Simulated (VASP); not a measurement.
# WSe2 (P6_3/mmc) in VASP: further runs

Aim: see how the results for WSe2 move with the level of theory and the settings. Levels: HSE06, PBE-based screened hybrid with 100 % exact exchange. Tasks: single point.

All numbers are computed with VASP 6.6.1; they aren't measurements. Logs are shortened: lines on timing, memory, paths and dates and some standing lists are left out, and cuts for length are marked.

### Step 1. The cell of the first run

Symmetry: P6_3/mmc, No. 194, hexagonal system. Conventional cell: a = 3.300 Å, b = 3.300 Å, c = 13.149 Å, α = 90.00°, β = 90.00°, γ = 120.00°. W (site symmetry -6m2) has 6 Se at 2.53 Å and 6 W at 3.30 Å within 3.3 Å. Se (site symmetry 3m) has 3 W at 2.53 Å and 7 Se at 3.30 to 3.33 Å within 3.4 Å.

### Step 2. Single point, HSE06

File POSCAR:

```
WSe2
1.0
    3.2996683534      0.0000000000      0.0000000000
   -1.6498341767      2.8575966181      0.0000000000
    0.0000000000      0.0000000000     13.1485346418
W Se
2 4
Direct
    0.6666666667      0.3333333333      0.7500000000
    0.3333333333      0.6666666667      0.2500000000
    0.3333333333      0.6666666667      0.8766615397
    0.6666666667      0.3333333333      0.3766615397
    0.3333333333      0.6666666667      0.6233384603
    0.6666666667      0.3333333333      0.1233384603
```

File INCAR.step1:

```
SYSTEM = WSe2
  ALGO = Normal
  EDIFF = 1E-5
  ENCUT = 520
  GGA = PE
  ISIF = 2
  ISMEAR = 0
  KPAR = 4
  LASPH = .True.
  LCHARG = .False.
  LREAL = .False.
  LWAVE = .True.
  NBANDS = 35
  NELM = 80
  PREC = Accurate
  SIGMA = 0.01
```

File INCAR.step2:

```
SYSTEM = WSe2
  ALGO = Normal
  EDIFF = 1E-6
  ENCUT = 520
  GGA = PE
  HFSCREEN = 0.2079
  ISIF = 2
  ISMEAR = 0
  ISTART = 1
  KPAR = 4
  LASPH = .True.
  LCHARG = .False.
  LHFCALC = .True.
  LREAL = .False.
  LWAVE = .False.
  NBANDS = 35
  NELM = 80
  PREC = Accurate
  PRECFOCK = Fast
  SIGMA = 0.01
```

File KPOINTS:

```
k-points
0
Gamma
  6 6 2
  0 0 0
```

Potentials or basis: VASP PAW PBE potentials, release 64 (W_sv, Se).

The run is started by

```
$ cat potpaw_PBE.64/W_sv/POTCAR potpaw_PBE.64/Se/POTCAR > POTCAR
$ cp INCAR.step1 INCAR
$ mpirun -np 4 vasp_std > vasp.out
$ cp INCAR.step2 INCAR
$ mpirun -np 4 vasp_std > vasp.out
```

OUTCAR:

```text
SYSTEM = WSe2
   EDIFF = 1E-6
   ENCUT = 520
   GGA = PE
   HFSCREEN = 0.2079
   ISIF = 2
   ISMEAR = 0
   ISTART = 1
   LASPH = .True.
   LHFCALC = .True.
   LREAL = .False.
   NELM = 80
   PREC = Accurate
   PRECFOCK = Fast

 ion  position               nearest neighbor table
   1  0.667  0.333  0.750-   3 2.53   5 2.53   3 2.53   5 2.53   3 2.53   5 2.53
   2  0.333  0.667  0.250-   4 2.53   6 2.53   4 2.53   6 2.53   4 2.53   6 2.53
   3  0.333  0.667  0.877-   1 2.53   1 2.53   1 2.53
   4  0.667  0.333  0.377-   2 2.53   2 2.53   2 2.53
   5  0.333  0.667  0.623-   1 2.53   1 2.53   1 2.53
   6  0.667  0.333  0.123-   2 2.53   2 2.53   2 2.53

  LATTYP: Found a hexagonal cell.
 ALAT       =     3.2996683534
 C/A-ratio  =     3.9848049057

  Lattice vectors:

 A1 = (   3.2996683534,   0.0000000000,   0.0000000000)
 A2 = (  -1.6498341767,   2.8575966181,   0.0000000000)
 A3 = (   0.0000000000,   0.0000000000,  13.1485346418)

Analysis of symmetry for initial positions (statically):
=====================================================================
 Subroutine PRICEL returns:
 Original cell was already a primitive cell.

 Routine SETGRP: Setting up the symmetry group for a
 hexagonal supercell.

 Subroutine GETGRP returns: Found 24 space group operations
 (whereof 12 operations were pure point group operations)
 out of a pool of 24 trial point group operations.

The static configuration has the point symmetry D_3d.
 The point group associated with its full space group is D_6h.

Analysis of symmetry for dynamics (positions and initial velocities):
=====================================================================
 Subroutine PRICEL returns:
 Original cell was already a primitive cell.

 Routine SETGRP: Setting up the symmetry group for a
 hexagonal supercell.

 Subroutine GETGRP returns: Found 24 space group operations
 (whereof 12 operations were pure point group operations)
 out of a pool of 24 trial point group operations.

The dynamic configuration has the point symmetry D_3d.
 The point group associated with its full space group is D_6h.

 Subroutine INISYM returns: Found 24 space group operations
 (whereof 12 operations are pure point group operations),
 and found     1 'primitive' translations

----------------------------------------------------------------------------------------

                                     Primitive cell

  volume of cell :     123.9791

  direct lattice vectors                    reciprocal lattice vectors
     3.299668353  0.000000000  0.000000000     0.303060760  0.174972212  0.000000000
    -1.649834177  2.857596618  0.000000000     0.000000000  0.349944423  0.000000000
     0.000000000  0.000000000 13.148534642     0.000000000  0.000000000  0.076054102

  length of vectors
     3.299668353  3.299668353 13.148534642     0.349944423  0.349944423  0.076054102

  position of ions in fractional coordinates (direct lattice)
     0.666666667  0.333333333  0.750000000
     0.333333333  0.666666667  0.250000000
     0.333333333  0.666666667  0.876661540
     0.666666667  0.333333333  0.376661540
     0.333333333  0.666666667  0.623338460
     0.666666667  0.333333333  0.123338460

  ion indices of the primitive-cell ions
   primitive index   ion index
                 1           1
                 2           2
                 3           3
                 4           4
                 5           5
                 6           6

----------------------------------------------------------------------------------------

 KPOINTS: k-points

Automatic generation of k-mesh.
 Grid dimensions read from file:
 generate k-points for:    6    6    2

 Generating k-lattice:

  Cartesian coordinates                     Fractional coordinates (reciprocal lattice)
     0.050510127  0.029162035  0.000000000     0.166666667  0.000000000  0.000000000
     0.000000000  0.058324071  0.000000000     0.000000000  0.166666667  0.000000000
     0.000000000  0.000000000  0.038027051     0.000000000  0.000000000  0.500000000

  Length of vectors
     0.058324071  0.058324071  0.038027051

  Shift w.r.t. Gamma in fractional coordinates (k-lattice)
     0.000000000  0.000000000  0.000000000

 Subroutine IBZKPT returns following result:
 ===========================================

 Found     14 irreducible k-points:

 Following reciprocal coordinates:
            Coordinates               Weight
  0.000000  0.000000  0.000000      1.000000
  0.166667  0.000000  0.000000      6.000000
  0.333333  0.000000  0.000000      6.000000
  0.500000  0.000000  0.000000      3.000000
  0.166667  0.166667  0.000000      6.000000
  0.333333  0.166667  0.000000     12.000000
  0.333333  0.333333  0.000000      2.000000
  0.000000  0.000000  0.500000      1.000000
  0.166667  0.000000  0.500000      6.000000
  0.333333  0.000000  0.500000      6.000000
  0.500000  0.000000  0.500000      3.000000
  0.166667  0.166667  0.500000      6.000000
  0.333333  0.166667  0.500000     12.000000
  0.333333  0.333333  0.500000      2.000000
   k-points           NKPTS =     14   k-points in BZ     NKDIM =     72   number of bands    NBANDS=     35
   number of dos      NEDOS =    301   number of ions     NIONS =      6
   total plane-waves  NPLWV =  76832
   dimension x,y,z NGX =    28 NGY =   28 NGZ =   98
   dimension x,y,z NGXF=    56 NGYF=   56 NGZF=  196
   ions per type =               2   4
   NGX,Y,Z   is equivalent  to a cutoff of  14.11, 14.11, 12.39 a.u.
   NGXF,Y,Z  is equivalent  to a cutoff of  28.21, 28.21, 24.78 a.u.
 SYSTEM =  WSe2
   PREC   = accura    normal or accurate (medium, high low for compatibility)
   ISTART =      1    job   : 0-new  1-cont  2-samecut
   ICHARG =      0    charge: 1-file 2-atom 10-const
   ISPIN  =      1    spin polarized calculation?
   LNONCOLLINEAR =      F non collinear calculations
   LSORBIT =      F    spin-orbit coupling
   LASPH  =      T    aspherical Exc in radial PAW
   ENCUT  =  520.0 eV  38.22 Ry    6.18 a.u.   6.14  6.14 24.45*2*pi/ulx,y,z
   NELM   =     80;   NELMIN=  2; NELMDL=  0     # of ELM steps
   EDIFF  = 0.1E-05   stopping-criterion for ELM
   LREAL  =      F    real-space projection
   EDIFFG = 0.1E-04   stopping-criterion for IOM
   NSW    =      0    number of steps for IOM
   IBRION =     -1    ionic relax: 0-MD 1-quasi-New 2-CG
   NFREE  =      0    steps in history (QN), initial steepest desc. (CG)
   ISIF   =      2    stress and relaxation
   ISYM   =      3    0-nonsym 1-usesym 2-fastsym
   POTIM  = 0.5000    time-step for ionic-motion
   TEBEG  =    0.0;   TEEND  =   0.0 temperature during run
   PSTRESS=    0.0 pullay stress
   NELECT =      52.0000    total number of electrons
   NUPDOWN=      -1.0000    fix difference up-down
   EMIN   =  10.00;   EMAX   =-10.00  energy-range for DOS
   EFERMI =   0.00;   METHOD = LEGACY
   ISMEAR =     0;   SIGMA  =   0.01  broadening in eV -4-tet -1-fermi 0-gaus
   EFERMI_NEDOS =   21; number of points for ismear=-14 and -15
   IALGO  =     38    algorithm
   IMIX   =      1    mixing-type and parameters
     AMIX     =   0.40;   BMIX     =  1.00
     AMIX_MAG =   1.60;   BMIX_MAG =  1.00
  volume/ion in A,a.u.               =      20.66       139.44
  Fermi-wavevector in a.u.,A,eV,Ry     =   1.225443  2.315751 20.432010  1.501710
  Thomas-Fermi vector in A             =   2.360481
   LORBIT       =      0    0 simple, 1 ext, 2 COOP (PROOUT), +10 PAW based schemes
   GGA     = PE    functional components
   LHFCALC =     T    Hartree Fock is set to
   PRECFOCK=fast      Normal, Fast or Accurate (Low or Medium for compatibility)
   ENCUT4O =  -1.0   cutoff for four orbital integrals eV
   NKREDX  =     1    reduce k-point grid by
   NKREDY  =     1    reduce k-point grid by
   NKREDZ  =     1    reduce k-point grid by
   AEXX    =    0.2500 exact exchange contribution
   HFSCREEN=    0.2079 screening length (either q_TF or 0.3 A-1)
   HFSCREENC=   0.2079 screening length for correlation (either q_TF or 0.3 A-1)
   ENCUTFOCK=  -1.0 apply spherical cutoff to Coloumb kernel
   IVDW    =     0    specifies the selected vdW correction
   LEPSILON=     F    determine dielectric tensor
   LRPA    =     F    only Hartree local field effects (RPA)
 non-spin polarized calculation
 Gauss-broadening in eV      SIGMA  =   0.01
  energy-cutoff  :      520.00
  volume of cell :      123.98
 maximum number of plane-waves:      3378
 NGX is ok and might be reduce to    28

 number of electron      51.9999996 magnetization

 Free energy of the ion-electron system (eV)
  ---------------------------------------------------
  ext. energy  EPLUGINS =         0.00000000
  ---------------------------------------------------
  free energy    TOTEN  =       -51.51999633 eV

  energy without entropy =      -51.51999633  energy(sigma->0) =      -51.51999633

 E-fermi :   5.7111     XC(G=0):  -8.7685

 val. band max:        5.6694833170   @ k =   0.0000   0.0000   0.0000
 cond. band min:       7.1970251925   @ k =   0.1667   0.1667   0.0000
 fundamental gap:      1.5275418756
 Fermi energy:         5.7110570914

 k-point     1 :       0.0000    0.0000    0.0000
  band No.  band energies     occupation
      1     -72.7190      2.00000
      2     -72.7190      2.00000
      3     -35.5000      2.00000
      4     -35.5000      2.00000
      5     -35.3469      2.00000
      6     -35.3469      2.00000
[... 27 lines left out ...]
     34       9.2509      0.00000
     35      10.9474      0.00000

 k-point     2 :       0.1667    0.0000    0.0000
  band No.  band energies     occupation
      1     -72.7156      2.00000
      2     -72.7156      2.00000
      3     -35.4865      2.00000
      4     -35.4864      2.00000
      5     -35.4212      2.00000
      6     -35.4211      2.00000
[... 27 lines left out ...]
     34       9.7242      0.00000
     35      12.5850      0.00000

 k-point     3 :       0.3333    0.0000    0.0000
  band No.  band energies     occupation
      1     -72.7088      2.00000
      2     -72.7087      2.00000
      3     -35.5672      2.00000
      4     -35.5671      2.00000
      5     -35.4590      2.00000
      6     -35.4588      2.00000
[... 27 lines left out ...]
     34      10.6201      0.00000
     35      11.9467      0.00000

 k-point     4 :       0.5000    0.0000    0.0000
  band No.  band energies     occupation
      1     -72.7053      2.00000
      2     -72.7053      2.00000
      3     -35.6391      2.00000
      4     -35.6390      2.00000
      5     -35.4450      2.00000
      6     -35.4449      2.00000
[... 27 lines left out ...]
     34      10.5669      0.00000
     35      10.8311      0.00000

 k-point     5 :       0.1667    0.1667    0.0000
  band No.  band energies     occupation
      1     -72.7105      2.00000
      2     -72.7104      2.00000
      3     -35.5172      2.00000
      4     -35.5171      2.00000
      5     -35.4660      2.00000
      6     -35.4658      2.00000
[... 258 lines left out ...]
 k-point    12 :       0.1667    0.1667    0.5000
  band No.  band energies     occupation
      1     -72.7105      2.00000
      2     -72.7105      2.00000
      3     -35.5172      2.00000
      4     -35.5172      2.00000
      5     -35.4659      2.00000
      6     -35.4659      2.00000
[... 27 lines left out ...]
     34      10.5065      0.00000
     35      13.5785      0.00000

 k-point    13 :       0.3333    0.1667    0.5000
  band No.  band energies     occupation
      1     -72.7053      2.00000
      2     -72.7053      2.00000
      3     -35.6018      2.00000
      4     -35.6018      2.00000
      5     -35.4543      2.00000
      6     -35.4543      2.00000
[... 27 lines left out ...]
     34      10.5831      0.00000
     35      12.0163      0.00000

 k-point    14 :       0.3333    0.3333    0.5000
  band No.  band energies     occupation
      1     -72.7036      2.00000
      2     -72.7036      2.00000
      3     -35.5569      2.00000
      4     -35.5569      2.00000
      5     -35.5440      2.00000
      6     -35.5439      2.00000
[... 27 lines left out ...]
     34      10.9477      0.00000
     35      12.7098      0.00000

------------------------ aborting loop because EDIFF is reached ----------------------------------------

  FORCE on cell =-STRESS in cart. coord.  units (eV):
  Direction    XX          YY          ZZ          XY          YZ          ZX
  --------------------------------------------------------------------------------------
  -------------------------------------------------------------------------------------
  Total       -1.1356939     -1.1356939     -0.3801488      0.0000000     -0.0000000     -0.0000000
  in kB      -14.6765273    -14.6765273     -4.9126483      0.0000000     -0.0000000     -0.0000000
  external PRESSURE =     -11.4219010 kB  Pullay stress =       0.0000000 kB

 VOLUME and BASIS-vectors are now :
 -----------------------------------------------------------------------------
  energy-cutoff  :      520.00
  volume of cell :      123.98
      direct lattice vectors                 reciprocal lattice vectors
     3.299668353  0.000000000  0.000000000     0.303060760  0.174972212  0.000000000
    -1.649834177  2.857596618  0.000000000     0.000000000  0.349944423  0.000000000
     0.000000000  0.000000000 13.148534642     0.000000000  0.000000000  0.076054102

 POSITION                                       TOTAL-FORCE (eV/Angst)
 -----------------------------------------------------------------------------------
      1.64983      0.95253      9.86140        -0.000000     -0.000000      0.000000
     -0.00000      1.90506      3.28713         0.000000      0.000000      0.000000
     -0.00000      1.90506     11.52681         0.000000     -0.000000     -0.276577
      1.64983      0.95253      4.95255         0.000000      0.000000     -0.276577
     -0.00000      1.90506      8.19599        -0.000000     -0.000000      0.276577
      1.64983      0.95253      1.62172        -0.000000      0.000000      0.276577
 -----------------------------------------------------------------------------------
    total drift:                                0.000000      0.000000     -0.000001

  FREE ENERGIE OF THE ION-ELECTRON SYSTEM (eV)
  ---------------------------------------------------
  free  energy   TOTEN  =       -51.5199963316 eV

  energy  without entropy=      -51.5199963316  energy(sigma->0) =      -51.51999633
```

It took 35 min on 4 MPI ranks of Intel Xeon Platinum 8259CL at 2.50GHz (Skylake/Cascade Lake), shared host; peak memory 0.41 GiB.

Results:

```
Free energy            : -51.5200 eV
Pressure               : -1.1 GPa
Largest force          : 0.277 eV/Å
Band gap on the k mesh : 1.53 eV (least direct gap 1.94 eV)
```

Forces on the atoms (eV/Å):
```
W    0.000  0.000  0.000
W    0.000  0.000  0.000
Se   0.000  0.000 -0.277
Se   0.000  0.000 -0.277
Se   0.000  0.000  0.277
Se   0.000  0.000  0.277
```

Stress tensor (GPa, compression positive):
```
-1.47  0.00  0.00
 0.00 -1.47  0.00
 0.00  0.00 -0.49
```

Caveat: the PAW data sets were made with another functional, which shifts forces and pressure a little; spin-orbit coupling is left out, which moves the levels of the heavy elements; this functional lacks dispersion, which binds layers or chains, so the pressure and a relaxed spacing across them are unreliable.

### Step 3. Single point, PBE-based screened hybrid with 100 % exact exchange

POSCAR is that of step 2.

File INCAR.step1:

```
SYSTEM = WSe2
PREC     = Accurate       ! precision mode
ENCUT    = 520            ! plane-wave cutoff, eV
EDIFF    = 1E-5           ! SCF threshold, eV
ISMEAR   = 0              ! smearing method
SIGMA    = 0.01           ! smearing width, eV
LREAL    = .FALSE.        ! projectors in reciprocal space
LASPH    = .TRUE.         ! aspherical terms in the spheres
NELM     = 100            ! most SCF steps
ALGO     = Normal         ! electronic algorithm
ISIF     = 2              ! what is computed and relaxed
LWAVE    = .TRUE.         ! write WAVECAR
NBANDS   = 35             ! bands
GGA      = PE             ! functional
KPAR     = 4
```

File INCAR.step2:

```
SYSTEM = WSe2
PREC     = Accurate       ! precision mode
ENCUT    = 520            ! plane-wave cutoff, eV
EDIFF    = 1E-6           ! SCF threshold, eV
ISMEAR   = 0              ! smearing method
SIGMA    = 0.01           ! smearing width, eV
LREAL    = .FALSE.        ! projectors in reciprocal space
LASPH    = .TRUE.         ! aspherical terms in the spheres
NELM     = 100            ! most SCF steps
ALGO     = Normal         ! electronic algorithm
ISIF     = 2              ! what is computed and relaxed
LWAVE    = .FALSE.        ! write WAVECAR
LCHARG   = .TRUE.         ! write CHGCAR
GGA      = PE             ! functional
LHFCALC  = .TRUE.         ! exact exchange
AEXX     = 1.0            ! exact-exchange fraction
HFSCREEN = 0.1            ! screening, 1/A
PRECFOCK = Fast         
LVHAR    = .TRUE.       
NBANDS   = 35             ! bands
ISTART   = 1            
ALDAC    = 1.0          
AGGAC    = 1.0          
KPAR     = 4
```

File KPOINTS:

```
Automatic mesh
0
G
  6 6 2
  0 0 0
```

Potentials or basis: VASP PAW PBE potentials, release 64 (W_sv, Se).

The run is started by

```
$ cat potpaw_PBE.64/W_sv/POTCAR potpaw_PBE.64/Se/POTCAR > POTCAR
$ cp INCAR.step1 INCAR
$ mpirun -np 4 vasp_std > vasp.out
$ cp INCAR.step2 INCAR
$ mpirun -np 4 vasp_std > vasp.out
```

Run time: 74 min. Hardware: 4 MPI ranks of Intel Xeon Platinum 8259CL at 2.50GHz (Skylake/Cascade Lake), shared host; peak memory 0.41 GiB.

The run converged. Its results:

```
Free energy            : -87.5487 eV
Pressure               : -15.6 GPa
Largest force          : 2.070 eV/Å
Band gap on the k mesh : 4.33 eV
```

Forces in eV/Å, atoms in the order of the input:
```
W    0.000  0.000  0.000
W    0.000  0.000  0.000
Se   0.000  0.000 -2.070
Se   0.000  0.000 -2.070
Se   0.000  0.000  2.070
Se   0.000  0.000  2.070
```

Stress tensor (GPa, compression positive):
```
-15.08   0.00   0.00
  0.00 -15.08   0.00
  0.00   0.00 -16.49
```

Levels at points of the mesh, in eV from the valence-band top:
```
           k point  band 23  band 24  band 25  band 26  band 27  band 28  band 29  band 30
(0.00, 0.00, 0.00)    -2.30    -2.30    -1.57    -0.13     6.75     6.75     6.78     6.78
(0.50, 0.00, 0.00)    -2.41    -2.39    -2.17    -2.17     6.17     6.23     6.28     6.69
(0.00, 0.00, 0.50)    -2.34    -2.34    -0.54    -0.54     6.76     6.76     6.76     6.76
(0.50, 0.00, 0.50)    -2.29    -2.29    -2.27    -2.27     6.19     6.19     6.52     6.52
```

Caveat: the cell stands under tension; the PAW data sets were made with another functional, which shifts forces and pressure a little; spin-orbit coupling is left out, which moves the levels of the heavy elements. A k mesh can miss the band edges.
